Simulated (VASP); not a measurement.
# SnO (C2/m) in VASP: single point with r2SCAN

Aim: the single point of SnO with r2SCAN.

All numbers are computed with VASP 6.6.1; they aren't measurements. Logs are shortened: lines on timing, memory, paths and dates and some standing lists are left out, and cuts for length are marked.

### Step 1. The cell of the first run

The structure is monoclinic, space group C2/m (No. 12). Conventional cell: a = 5.385 Å, b = 5.385 Å, c = 4.941 Å, α = 90.00°, β = 90.86°, γ = 90.00°. Sn (site symmetry m) has 4 O at 2.21 to 2.23 Å within 2.9 Å. Within 2.9 Å of O (site symmetry 2) lie 4 Sn at 2.21 to 2.23 Å and 4 O at 2.69 Å.

### Step 2. Single point, r2SCAN (strain -0.0150 x Voigt [0, 0, 0, 1, 0, 0])

Input file POSCAR:

```
SnO
1.0
    2.6923937338     -2.6923902845      0.0201929271
    2.6923937338      2.6923902845     -0.0201929271
    0.0000000000     -0.0741101263      9.8813501683
Sn O
4 4
Direct
    0.7500922691      0.2499077309      0.8660960299
    0.2499077309      0.7500922691      0.1339039701
    0.7499077309      0.2500922691      0.3660960299
    0.2500922691      0.7499077309      0.6339039701
    0.2498991820      0.2501008180      0.2500000000
    0.7501008180      0.7498991820      0.7500000000
    0.2501008180      0.2498991820      0.7500000000
    0.7498991820      0.7501008180      0.2500000000
```

Input file INCAR.step1:

```
ALGO = Normal
EDIFF = 1E-4
ENCUT = 520
GGA = PE
ISMEAR = 0
KPAR = 4
LASPH = T
LCHARG = F
LREAL = F
LWAVE = T
NBANDS = 50
NELM = 60
PREC = Accurate
SIGMA = 0.03
```

Input file INCAR.step2:

```
ALGO = Normal
EDIFF = 1E-6
ENCUT = 520
ISIF = 2
ISMEAR = 0
ISTART = 1
KPAR = 4
LASPH = T
LCHARG = T
LMIXTAU = T
LREAL = F
LVHAR = T
LWAVE = F
METAGGA = R2SCAN
NBANDS = 50
NELM = 60
PREC = Accurate
SIGMA = 0.03
```

Input file KPOINTS:

```
k-points
0
Gamma
  10 10 4
```

Potentials or basis: VASP PAW PBE potentials, release 64 (Sn_d, O).

Launch:

```
$ cat potpaw_PBE.64/Sn_d/POTCAR potpaw_PBE.64/O/POTCAR > POTCAR
$ cp INCAR.step1 INCAR
$ mpirun -np 4 vasp_std > vasp.out
$ cp INCAR.step2 INCAR
$ mpirun -np 4 vasp_std > vasp.out
```

OUTCAR:

```text
EDIFF = 1E-6
   ENCUT = 520
   ISIF = 2
   ISMEAR = 0
   ISTART = 1
   LASPH = T
   LREAL = F
   METAGGA = R2SCAN
   NELM = 60
   PREC = Accurate

 ion  position               nearest neighbor table
   1  0.750  0.250  0.866-   7 2.21   6 2.21   7 2.23   6 2.23   4 3.51   4 3.54   4 3.54   4 3.56
                             2 3.75
   2  0.250  0.750  0.134-   5 2.21   8 2.21   8 2.23   5 2.23   3 3.51   3 3.54   3 3.54   3 3.56
                             1 3.75
   3  0.750  0.250  0.366-   5 2.21   8 2.21   8 2.23   5 2.23   2 3.51   2 3.54   2 3.54   2 3.56
                             4 3.75
   4  0.250  0.750  0.634-   6 2.21   7 2.21   6 2.23   7 2.23   1 3.51   1 3.54   1 3.54   1 3.56
                             3 3.75
   5  0.250  0.250  0.250-   3 2.21   2 2.21   2 2.23   3 2.23
   6  0.750  0.750  0.750-   4 2.21   1 2.21   1 2.23   4 2.23
   7  0.250  0.250  0.750-   4 2.21   1 2.21   1 2.23   4 2.23
   8  0.750  0.750  0.250-   3 2.21   2 2.21   2 2.23   3 2.23

  LATTYP: Found a base centered monoclinic cell.
 ALAT       =     5.3849320138
 B/A-ratio  =     0.9999731573
 C/A-ratio  =     1.8350515943
 COS(beta)  =    -0.0149991563

  Lattice vectors:

 A1 = (   2.6923937338,   2.6923902845,  -0.0201929271)
 A2 = (  -2.6923937338,   2.6923902845,  -0.0201929271)
 A3 = (   0.0000000000,  -0.0741101263,   9.8813501683)

Analysis of symmetry for initial positions (statically):
=====================================================================
 Subroutine PRICEL returns:
 Original cell was already a primitive cell.

 Routine SETGRP: Setting up the symmetry group for a
 base centered monoclinic supercell.

 Subroutine GETGRP returns: Found  4 space group operations
 (whereof  4 operations were pure point group operations)
 out of a pool of  4 trial point group operations.

The static configuration has the point symmetry C_2h.

Analysis of symmetry for dynamics (positions and initial velocities):
=====================================================================
 Subroutine PRICEL returns:
 Original cell was already a primitive cell.

 Routine SETGRP: Setting up the symmetry group for a
 base centered monoclinic supercell.

 Subroutine GETGRP returns: Found  4 space group operations
 (whereof  4 operations were pure point group operations)
 out of a pool of  4 trial point group operations.

The dynamic configuration has the point symmetry C_2h.

 Subroutine INISYM returns: Found  4 space group operations
 (whereof  4 operations are pure point group operations),
 and found     1 'primitive' translations

----------------------------------------------------------------------------------------

                                     Primitive cell

  volume of cell :     143.2513

  direct lattice vectors                    reciprocal lattice vectors
     2.692393734 -2.692390285  0.020192927     0.185708351 -0.185719035 -0.001392893
     2.692393734  2.692390285 -0.020192927     0.185708351  0.185719035  0.001392893
     0.000000000 -0.074110126  9.881350168     0.000000000  0.000759048  0.101206438

  length of vectors
     3.807670839  3.807670839  9.881628077     0.262642517  0.262642517  0.101209284

  position of ions in fractional coordinates (direct lattice)
     0.750092269  0.249907731  0.866096030
     0.249907731  0.750092269  0.133903970
     0.749907731  0.250092269  0.366096030
     0.250092269  0.749907731  0.633903970
     0.249899182  0.250100818  0.250000000
     0.750100818  0.749899182  0.750000000
     0.250100818  0.249899182  0.750000000
     0.749899182  0.750100818  0.250000000

  ion indices of the primitive-cell ions
   primitive index   ion index
                 1           1
                 2           2
                 3           3
                 4           4
                 5           5
                 6           6
                 7           7
                 8           8

----------------------------------------------------------------------------------------

 KPOINTS: k-points

Automatic generation of k-mesh.
 Grid dimensions read from file:
 generate k-points for:   10   10    4

 Generating k-lattice:

  Cartesian coordinates                     Fractional coordinates (reciprocal lattice)
     0.018570835 -0.018571904 -0.000139289     0.100000000 -0.000000000 -0.000000000
     0.018570835  0.018571904  0.000139289    -0.000000000  0.100000000  0.000000000
     0.000000000  0.000189762  0.025301609     0.000000000  0.000000000  0.250000000

  Length of vectors
     0.026264252  0.026264252  0.025302321

  Shift w.r.t. Gamma in fractional coordinates (k-lattice)
     0.000000000  0.000000000  0.000000000

 Subroutine IBZKPT returns following result:
 ===========================================

 Found    117 irreducible k-points:

 Following reciprocal coordinates:
            Coordinates               Weight
  0.000000  0.000000  0.000000      1.000000
  0.100000  0.000000  0.000000      4.000000
  0.200000  0.000000  0.000000      4.000000
  0.300000  0.000000  0.000000      4.000000
  0.400000  0.000000  0.000000      4.000000
  0.500000  0.000000 -0.000000      2.000000
[... 16 lines left out ...]
  0.300000  0.300000  0.000000      2.000000
  0.400000  0.300000  0.000000      4.000000
 [... further k-points ...]
   k-points           NKPTS =    117   k-points in BZ     NKDIM =    117   number of bands    NBANDS=     50
   number of dos      NEDOS =    301   number of ions     NIONS =      8
   total plane-waves  NPLWV =  62720
   dimension x,y,z NGX =    28 NGY =   28 NGZ =   80
   dimension x,y,z NGXF=    56 NGYF=   56 NGZF=  160
   ions per type =               4   4
   NGX,Y,Z   is equivalent  to a cutoff of  12.23, 12.23, 13.46 a.u.
   NGXF,Y,Z  is equivalent  to a cutoff of  24.45, 24.45, 26.92 a.u.
 SYSTEM =  unknown system
   PREC   = accura    normal or accurate (medium, high low for compatibility)
   ISTART =      1    job   : 0-new  1-cont  2-samecut
   ICHARG =      0    charge: 1-file 2-atom 10-const
   ISPIN  =      1    spin polarized calculation?
   LNONCOLLINEAR =      F non collinear calculations
   LSORBIT =      F    spin-orbit coupling
   LASPH  =      T    aspherical Exc in radial PAW
   ENCUT  =  520.0 eV  38.22 Ry    6.18 a.u.   7.08  7.08 18.37*2*pi/ulx,y,z
   NELM   =     60;   NELMIN=  2; NELMDL=  0     # of ELM steps
   EDIFF  = 0.1E-05   stopping-criterion for ELM
   LREAL  =      F    real-space projection
   EDIFFG = 0.1E-04   stopping-criterion for IOM
   NSW    =      0    number of steps for IOM
   IBRION =     -1    ionic relax: 0-MD 1-quasi-New 2-CG
   NFREE  =      0    steps in history (QN), initial steepest desc. (CG)
   ISIF   =      2    stress and relaxation
   ISYM   =      2    0-nonsym 1-usesym 2-fastsym
   POTIM  = 0.5000    time-step for ionic-motion
   TEBEG  =    0.0;   TEEND  =   0.0 temperature during run
   PSTRESS=    0.0 pullay stress
   NELECT =      80.0000    total number of electrons
   NUPDOWN=      -1.0000    fix difference up-down
   EMIN   =  10.00;   EMAX   =-10.00  energy-range for DOS
   EFERMI =   0.00;   METHOD = LEGACY
   ISMEAR =     0;   SIGMA  =   0.03  broadening in eV -4-tet -1-fermi 0-gaus
   EFERMI_NEDOS =   21; number of points for ismear=-14 and -15
   IALGO  =     38    algorithm
   IMIX   =      4    mixing-type and parameters
     AMIX     =   0.40;   BMIX     =  1.00
     AMIX_MAG =   1.60;   BMIX_MAG =  1.00
  volume/ion in A,a.u.               =      17.91       120.84
  Fermi-wavevector in a.u.,A,eV,Ry     =   1.348151  2.547637 24.728756  1.817512
  Thomas-Fermi vector in A             =   2.475844
   LORBIT       =      0    0 simple, 1 ext, 2 COOP (PROOUT), +10 PAW based schemes
   METAGGA = R2SCAN    functional components
   LHFCALC =     F    Hartree Fock is set to
   AEXX    =    0.0000 exact exchange contribution
   IVDW    =     0    specifies the selected vdW correction
   LEPSILON=     F    determine dielectric tensor
   LRPA    =     F    only Hartree local field effects (RPA)
 non-spin polarized calculation
 Gauss-broadening in eV      SIGMA  =   0.03
  energy-cutoff  :      520.00
  volume of cell :      143.25
 maximum number of plane-waves:      3878
   NGX = 15   NGY = 15   NGZ = 37

 number of electron      79.9999986 magnetization

 Free energy of the ion-electron system (eV)
  ---------------------------------------------------
  ext. energy  EPLUGINS =         0.00000000
  ---------------------------------------------------
  free energy    TOTEN  =      -133.80180042 eV

  energy without entropy =     -133.80180042  energy(sigma->0) =     -133.80180042

 E-fermi :   7.0497     XC(G=0): -10.7908

 val. band max:        6.8956052210   @ k =   0.0000   0.0000   0.0000
 cond. band min:       7.2714151701   @ k =   0.5000   0.5000   0.0000
 fundamental gap:      0.3758099491
 Fermi energy:         7.0497396949

 k-point     1 :       0.0000    0.0000    0.0000
  band No.  band energies     occupation
      1     -16.0352      2.00000
      2     -16.0224      2.00000
      3     -15.4851      2.00000
      4     -15.4720      2.00000
      5     -15.4575      2.00000
      6     -15.4548      2.00000
[... 42 lines left out ...]
     49      12.8510      0.00000
     50      12.8516      0.00000

 k-point     2 :       0.1000    0.0000    0.0000
  band No.  band energies     occupation
      1     -16.0296      2.00000
      2     -16.0182      2.00000
      3     -15.4947      2.00000
      4     -15.4772      2.00000
      5     -15.4612      2.00000
      6     -15.4580      2.00000
[... 42 lines left out ...]
     49      12.5692      0.00000
     50      12.9135      0.00000

 k-point     3 :       0.2000    0.0000    0.0000
  band No.  band energies     occupation
      1     -16.0136      2.00000
      2     -16.0062      2.00000
      3     -15.6136      2.00000
      4     -15.5880      2.00000
      5     -15.4536      2.00000
      6     -15.4495      2.00000
[... 1102 lines left out ...]
     49      12.4969      0.00000
     50      13.7689      0.00000

 k-point    24 :       0.4000    0.3000    0.0000
  band No.  band energies     occupation
      1     -15.9626      2.00000
      2     -15.9518      2.00000
      3     -15.8948      2.00000
      4     -15.8861      2.00000
      5     -15.4337      2.00000
      6     -15.4334      2.00000
[... 42 lines left out ...]
     49      12.9179      0.00000
     50      14.0458      0.00000

 [... further k-points ...]

------------------------ aborting loop because EDIFF is reached ----------------------------------------

  FORCE on cell =-STRESS in cart. coord.  units (eV):
  Direction    XX          YY          ZZ          XY          YZ          ZX
  --------------------------------------------------------------------------------------
  -------------------------------------------------------------------------------------
  Total        0.5512941      0.5652551      0.4802460      0.0000000      0.7220527      0.0000000
  in kB        6.1658854      6.3220316      5.3712567      0.0000000      8.0757165      0.0000000
  external PRESSURE =       5.9530579 kB  Pullay stress =       0.0000000 kB

 VOLUME and BASIS-vectors are now :
 -----------------------------------------------------------------------------
  energy-cutoff  :      520.00
  volume of cell :      143.25
      direct lattice vectors                 reciprocal lattice vectors
     2.692393734 -2.692390285  0.020192927     0.185708351 -0.185719035 -0.001392893
     2.692393734  2.692390285 -0.020192927     0.185708351  0.185719035  0.001392893
     0.000000000 -0.074110126  9.881350168     0.000000000  0.000759048  0.101206438

 POSITION                                       TOTAL-FORCE (eV/Angst)
 -----------------------------------------------------------------------------------
      2.69239     -1.41088      8.56830        -0.000000      0.090295      0.151214
      2.69239      1.33677      1.31305        -0.000000     -0.090295     -0.151214
      2.69239     -1.37283      3.62762        -0.000000      0.090050      0.151176
      2.69239      1.29872      6.25373        -0.000000     -0.090050     -0.151176
      1.34620     -0.01798      2.47033         0.050748     -0.000430     -0.000021
      4.03859     -0.05613      7.41102        -0.050748      0.000430      0.000021
      1.34620     -0.05613      7.41102         0.050748      0.000430      0.000021
      4.03859     -0.01798      2.47033        -0.050748     -0.000430     -0.000021
 -----------------------------------------------------------------------------------
    total drift:                                0.000000     -0.000000      0.000000

  FREE ENERGIE OF THE ION-ELECTRON SYSTEM (eV)
  ---------------------------------------------------
  free  energy   TOTEN  =      -133.8018004210 eV

  energy  without entropy=     -133.8018004210  energy(sigma->0) =     -133.80180042
```

Wall time 14 min (4 MPI ranks of Oxide Virtual Turin-like, shared host); peak memory 0.66 GiB.

What came out:

| Quantity | Value |
| --- | --- |
| Free energy | -133.8018 eV |
| Pressure | 0.6 GPa |
| Largest force | 0.176 eV/Å |
| Band gap on the k mesh | 0.38 eV |

Forces on the atoms (eV/Å):
```
Sn   0.000  0.090  0.151
Sn   0.000 -0.090 -0.151
Sn   0.000  0.090  0.151
Sn   0.000 -0.090 -0.151
O    0.051  0.000  0.000
O   -0.051  0.000  0.000
O    0.051  0.000  0.000
O   -0.051  0.000  0.000
```

Stress tensor (GPa, compression positive):
```
0.62 0.00 0.00
0.00 0.63 0.81
0.00 0.81 0.54
```

Caveat: the cell differs from its parent crystal (strain -0.0150 x Voigt [0, 0, 0, 1, 0, 0]); semilocal functionals underestimate gaps, and a narrow one can read as zero; the PAW data sets were made with another functional, which shifts forces and pressure a little; spin-orbit coupling is left out, which moves the levels of the heavy elements.
